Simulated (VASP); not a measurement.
# Ca (I4/mmm) in VASP: notebook

Runs on Ca. Level: PBE. Tasks: single point, relaxation of cell and atoms.

Program: VASP 6.6.1. These are calculated values, not measurements. Logs are shortened: lines on timing, memory, paths and dates and some standing lists are left out, and cuts for length are marked.

### Step 1. The cell of the first run

Symmetry: I4/mmm, No. 139, tetragonal system. The conventional cell has a = 4.994 Å, b = 4.994 Å, c = 12.038 Å, α = 90.00°, β = 90.00°, γ = 90.00°. Within 4.6 Å of Ca (site symmetry -4m2) lie 8 Ca at 3.53 to 3.91 Å. Within 5.1 Å of Ca (site symmetry 4/mmm) lie 12 Ca at 3.91 to 4.99 Å.

### Step 2. Single point, PBE (atoms taken out, then relaxed in part)

Contents of INCAR:

```
SYSTEM = Ca
  PREC = Accurate
  ENCUT = 520
  EDIFF = 1E-6
  ISMEAR = 0
  SIGMA = 0.1
  LREAL = .FALSE.
  LASPH = .TRUE.
  NELM = 60
  ALGO = Normal
  ISIF = 2
  LWAVE = .FALSE.
  LCHARG = .FALSE.
  GGA = PE
  NBANDS = 22
```

Contents of KPOINTS:

```
Automatic mesh
0
G
  6 6 6
  0 0 0
```

Contents of POSCAR:

```
Ca
1.0
   -2.4970677297      2.4970677297      6.0188345349
    2.4970677297     -2.4970677297      6.0188345349
    2.4970677297      2.4970677297     -6.0188345349
Ca
3
Direct
    0.7500000000      0.2500000000      0.5000000000
    0.2500000000      0.7500000000      0.5000000000
    0.5000000000      0.5000000000      0.0000000000
```

Potentials or basis: VASP PAW PBE potentials, release 64 (Ca_sv).

Run with:

```bash
> cat potpaw_PBE.64/Ca_sv/POTCAR > POTCAR
> mpirun -np 1 vasp_std > vasp.out
```

OUTCAR:

```text
SYSTEM = Ca
   PREC = Accurate
   ENCUT = 520
   EDIFF = 1E-6
   ISMEAR = 0
   LREAL = .FALSE.
   LASPH = .TRUE.
   NELM = 60
   ISIF = 2
   GGA = PE

 ion  position               nearest neighbor table
   1  0.750  0.250  0.500-
   2  0.250  0.750  0.500-
   3  0.500  0.500  0.000-

  LATTYP: Found a body centered tetragonal cell.
 ALAT       =     4.9941354594
 C/A-ratio  =     2.4103609459

  Lattice vectors:

 A1 = (  -2.4970677297,   2.4970677297,   6.0188345349)
 A2 = (   2.4970677297,  -2.4970677297,   6.0188345349)
 A3 = (   2.4970677297,   2.4970677297,  -6.0188345349)

Analysis of symmetry for initial positions (statically):
=====================================================================
 Subroutine PRICEL returns:
 Original cell was already a primitive cell.

 Routine SETGRP: Setting up the symmetry group for a
 body centered tetragonal supercell.

 Subroutine GETGRP returns: Found 16 space group operations
 (whereof 16 operations were pure point group operations)
 out of a pool of 16 trial point group operations.

The static configuration has the point symmetry D_4h.

Analysis of symmetry for dynamics (positions and initial velocities):
=====================================================================
 Subroutine PRICEL returns:
 Original cell was already a primitive cell.

 Routine SETGRP: Setting up the symmetry group for a
 body centered tetragonal supercell.

 Subroutine GETGRP returns: Found 16 space group operations
 (whereof 16 operations were pure point group operations)
 out of a pool of 16 trial point group operations.

The dynamic configuration has the point symmetry D_4h.

 Subroutine INISYM returns: Found 16 space group operations
 (whereof 16 operations are pure point group operations),
 and found     1 'primitive' translations

----------------------------------------------------------------------------------------

                                     Primitive cell

  volume of cell :     150.1181

  direct lattice vectors                    reciprocal lattice vectors
    -2.497067730  2.497067730  6.018834535     0.000000000  0.200234857  0.083072561
     2.497067730 -2.497067730  6.018834535     0.200234857  0.000000000  0.083072561
     2.497067730  2.497067730 -6.018834535     0.200234857  0.200234857  0.000000000

  length of vectors
     6.978328142  6.978328142  6.978328142     0.216783414  0.216783414  0.283174851

  position of ions in fractional coordinates (direct lattice)
     0.750000000  0.250000000  0.500000000
     0.250000000  0.750000000  0.500000000
     0.500000000  0.500000000  0.000000000

  ion indices of the primitive-cell ions
   primitive index   ion index
                 1           1
                 2           2
                 3           3

----------------------------------------------------------------------------------------

 KPOINTS: Automatic mesh

Automatic generation of k-mesh.
 Grid dimensions read from file:
 generate k-points for:    6    6    6

 Generating k-lattice:

  Cartesian coordinates                     Fractional coordinates (reciprocal lattice)
     0.000000000  0.033372476  0.013845427     0.166666667 -0.000000000  0.000000000
     0.033372476  0.000000000  0.013845427    -0.000000000  0.166666667  0.000000000
     0.033372476  0.033372476  0.000000000     0.000000000  0.000000000  0.166666667

  Length of vectors
     0.036130569  0.036130569  0.047195808

  Shift w.r.t. Gamma in fractional coordinates (k-lattice)
     0.000000000  0.000000000  0.000000000

 Subroutine IBZKPT returns following result:
 ===========================================

 Found     30 irreducible k-points:

 Following reciprocal coordinates:
            Coordinates               Weight
  0.000000  0.000000  0.000000      1.000000
  0.166667  0.000000  0.000000      8.000000
  0.333333  0.000000 -0.000000      8.000000
  0.500000  0.000000 -0.000000      4.000000
  0.166667  0.166667  0.000000      8.000000
  0.333333  0.166667 -0.000000     16.000000
[... 16 lines left out ...]
 -0.333333 -0.333333  0.166667      8.000000
 -0.166667 -0.333333  0.166667      8.000000
 [... further k-points ...]
   k-points           NKPTS =     30   k-points in BZ     NKDIM =     30   number of bands    NBANDS=     22
   number of dos      NEDOS =    301   number of ions     NIONS =      3
   total plane-waves  NPLWV = 157464
   dimension x,y,z NGX =    54 NGY =   54 NGZ =   54
   dimension x,y,z NGXF=   108 NGYF=  108 NGZF=  108
   ions per type =               3
   NGX,Y,Z   is equivalent  to a cutoff of  12.86, 12.86, 12.86 a.u.
   NGXF,Y,Z  is equivalent  to a cutoff of  25.73, 25.73, 25.73 a.u.
 SYSTEM =  Ca
   PREC   = accura    normal or accurate (medium, high low for compatibility)
   ISTART =      0    job   : 0-new  1-cont  2-samecut
   ICHARG =      2    charge: 1-file 2-atom 10-const
   ISPIN  =      1    spin polarized calculation?
   LNONCOLLINEAR =      F non collinear calculations
   LSORBIT =      F    spin-orbit coupling
   LASPH  =      T    aspherical Exc in radial PAW
   ENCUT  =  520.0 eV  38.22 Ry    6.18 a.u.  12.98 12.98 12.98*2*pi/ulx,y,z
   NELM   =     60;   NELMIN=  2; NELMDL= -5     # of ELM steps
   EDIFF  = 0.1E-05   stopping-criterion for ELM
   LREAL  =      F    real-space projection
   EDIFFG = 0.1E-04   stopping-criterion for IOM
   NSW    =      0    number of steps for IOM
   IBRION =     -1    ionic relax: 0-MD 1-quasi-New 2-CG
   NFREE  =      0    steps in history (QN), initial steepest desc. (CG)
   ISIF   =      2    stress and relaxation
   ISYM   =      2    0-nonsym 1-usesym 2-fastsym
   POTIM  = 0.5000    time-step for ionic-motion
   TEBEG  =    0.0;   TEEND  =   0.0 temperature during run
   PSTRESS=    0.0 pullay stress
   NELECT =      30.0000    total number of electrons
   NUPDOWN=      -1.0000    fix difference up-down
   EMIN   =  10.00;   EMAX   =-10.00  energy-range for DOS
   EFERMI =   0.00;   METHOD = LEGACY
   ISMEAR =     0;   SIGMA  =   0.10  broadening in eV -4-tet -1-fermi 0-gaus
   EFERMI_NEDOS =   21; number of points for ismear=-14 and -15
   IALGO  =     38    algorithm
   IMIX   =      4    mixing-type and parameters
     AMIX     =   0.40;   BMIX     =  1.00
     AMIX_MAG =   1.60;   BMIX_MAG =  1.00
  volume/ion in A,a.u.               =      50.04       337.68
  Fermi-wavevector in a.u.,A,eV,Ry     =   0.957130  1.808713 12.464266  0.916098
  Thomas-Fermi vector in A             =   2.086120
   LORBIT       =      0    0 simple, 1 ext, 2 COOP (PROOUT), +10 PAW based schemes
   GGA     = PE    functional components
   LHFCALC =     F    Hartree Fock is set to
   AEXX    =    0.0000 exact exchange contribution
   IVDW    =     0    specifies the selected vdW correction
   LEPSILON=     F    determine dielectric tensor
   LRPA    =     F    only Hartree local field effects (RPA)
 non-spin polarized calculation
 Gauss-broadening in eV      SIGMA  =   0.10
  energy-cutoff  :      520.00
  volume of cell :      150.12
 maximum number of plane-waves:      4066
 NGX is ok and might be reduce to    54
   NGX = 25   NGY = 25   NGZ = 25

 number of electron      30.0000001 magnetization

 Free energy of the ion-electron system (eV)
  ---------------------------------------------------
  ext. energy  EPLUGINS =         0.00000000
  ---------------------------------------------------
  free energy    TOTEN  =        -4.70977967 eV

  energy without entropy =       -4.69774379  energy(sigma->0) =       -4.70376173

 E-fermi :   1.2205     XC(G=0):  -7.1267

 val. band max:        1.2132758220   @ k =  -0.1667   0.1667   0.0000
 cond. band min:       1.2895352510   @ k =  -0.3333   0.3333   0.0000
 fundamental gap:      0.0762594290
 Fermi energy:         1.2204566116

 k-point     1 :       0.0000    0.0000    0.0000
  band No.  band energies     occupation
      1     -41.3081      2.00000
      2     -40.9032      2.00000
      3     -40.8701      2.00000
      4     -22.3087      2.00000
      5     -22.3087      2.00000
      6     -22.2235      2.00000
[... 14 lines left out ...]
     21       2.7553      0.00000
     22       2.7553      0.00000

 k-point     2 :       0.1667    0.0000    0.0000
  band No.  band energies     occupation
      1     -41.3080      2.00000
      2     -40.9010      2.00000
      3     -40.8723      2.00000
      4     -22.3100      2.00000
      5     -22.3087      2.00000
      6     -22.2220      2.00000
[... 14 lines left out ...]
     21       2.7878      0.00000
     22       2.8228      0.00000

 k-point     3 :       0.3333    0.0000   -0.0000
  band No.  band energies     occupation
      1     -41.3079      2.00000
      2     -40.8949      2.00000
      3     -40.8783      2.00000
      4     -22.3127      2.00000
      5     -22.3087      2.00000
      6     -22.2190      2.00000
[... 14 lines left out ...]
     21       2.9303      0.00000
     22       3.0826      0.00000

 k-point     4 :       0.5000    0.0000   -0.0000
  band No.  band energies     occupation
      1     -41.3079      2.00000
      2     -40.8866      2.00000
      3     -40.8866      2.00000
      4     -22.3141      2.00000
      5     -22.3088      2.00000
      6     -22.2174      2.00000
[... 14 lines left out ...]
     21       2.9806      0.00000
     22       3.3571      0.00000

 k-point     5 :       0.1667    0.1667    0.0000
  band No.  band energies     occupation
      1     -41.3080      2.00000
      2     -40.8990      2.00000
      3     -40.8742      2.00000
      4     -22.3103      2.00000
      5     -22.3100      2.00000
      6     -22.2200      2.00000
[... 417 lines left out ...]
 k-point    22 :      -0.1667    0.5000    0.1667
  band No.  band energies     occupation
      1     -41.3079      2.00000
      2     -40.8949      2.00000
      3     -40.8783      2.00000
      4     -22.3130      2.00000
      5     -22.3090      2.00000
      6     -22.2163      2.00000
[... 14 lines left out ...]
     21       3.0478      0.00000
     22       3.3127      0.00000

 k-point    23 :      -0.3333   -0.3333    0.1667
  band No.  band energies     occupation
      1     -41.3079      2.00000
      2     -40.8991      2.00000
      3     -40.8742      2.00000
      4     -22.3108      2.00000
      5     -22.3102      2.00000
      6     -22.2160      2.00000
[... 14 lines left out ...]
     21       3.2008      0.00000
     22       3.2913      0.00000

 k-point    24 :      -0.1667   -0.3333    0.1667
  band No.  band energies     occupation
      1     -41.3080      2.00000
      2     -40.9010      2.00000
      3     -40.8723      2.00000
      4     -22.3104      2.00000
      5     -22.3091      2.00000
      6     -22.2182      2.00000
[... 14 lines left out ...]
     21       3.1242      0.00000
     22       3.1451      0.00000

 [... further k-points ...]

------------------------ aborting loop because EDIFF is reached ----------------------------------------

  FORCE on cell =-STRESS in cart. coord.  units (eV):
  Direction    XX          YY          ZZ          XY          YZ          ZX
  --------------------------------------------------------------------------------------
  -------------------------------------------------------------------------------------
  Total        0.0547913      0.0547913     -0.0417873      0.0000000      0.0000000     -0.0000000
  in kB        0.5847753      0.5847753     -0.4459870      0.0000000      0.0000000     -0.0000000
  external PRESSURE =       0.2411878 kB  Pullay stress =       0.0000000 kB

 VOLUME and BASIS-vectors are now :
 -----------------------------------------------------------------------------
  energy-cutoff  :      520.00
  volume of cell :      150.12
      direct lattice vectors                 reciprocal lattice vectors
    -2.497067730  2.497067730  6.018834535     0.000000000  0.200234857  0.083072561
     2.497067730 -2.497067730  6.018834535     0.200234857  0.000000000  0.083072561
     2.497067730  2.497067730 -6.018834535     0.200234857  0.200234857  0.000000000

 POSITION                                       TOTAL-FORCE (eV/Angst)
 -----------------------------------------------------------------------------------
     -0.00000      2.49707      3.00942         0.000000     -0.000000     -0.000000
      2.49707     -0.00000      3.00942        -0.000000      0.000000      0.000000
      0.00000      0.00000      6.01883        -0.000000      0.000000      0.000000
 -----------------------------------------------------------------------------------
    total drift:                                0.000000      0.000000      0.000000

  FREE ENERGIE OF THE ION-ELECTRON SYSTEM (eV)
  ---------------------------------------------------
  free  energy   TOTEN  =        -4.7097796715 eV

  energy  without entropy=       -4.6977437859  energy(sigma->0) =       -4.70376173
```

It took 84 s on 1 thread of Intel Xeon 6975P-C (Granite Rapids), shared host; peak memory 0.41 GiB.

What came out:

* Free energy: -4.7098 eV
* Pressure: 0.0 GPa
* Band gap on the k mesh: zero (bands 15 and 16 overlap by 0.44 eV)

Levels at points of the mesh, in eV from the Fermi level:
```csv
k point,band 12,band 13,band 14,band 15,band 16,band 17,band 18,band 19
"(0.00, 0.00, 0.00)",-23.00,-3.66,-0.32,-0.12,0.74,1.02,1.18,1.29
"(0.50, 0.00, 0.00)",-23.09,-2.05,-1.59,-0.16,-0.05,0.73,1.23,1.55
"(0.50, 0.50, 0.00)",-22.98,-0.86,-0.77,-0.51,-0.11,0.11,0.81,0.91
"(0.50, 0.50, 0.50)",-23.00,-2.86,-2.13,-0.29,0.61,0.93,0.93,1.11
```

Caveat: the cell differs from its parent crystal (atoms taken out, then relaxed in part).

[end of part 1 of 2]
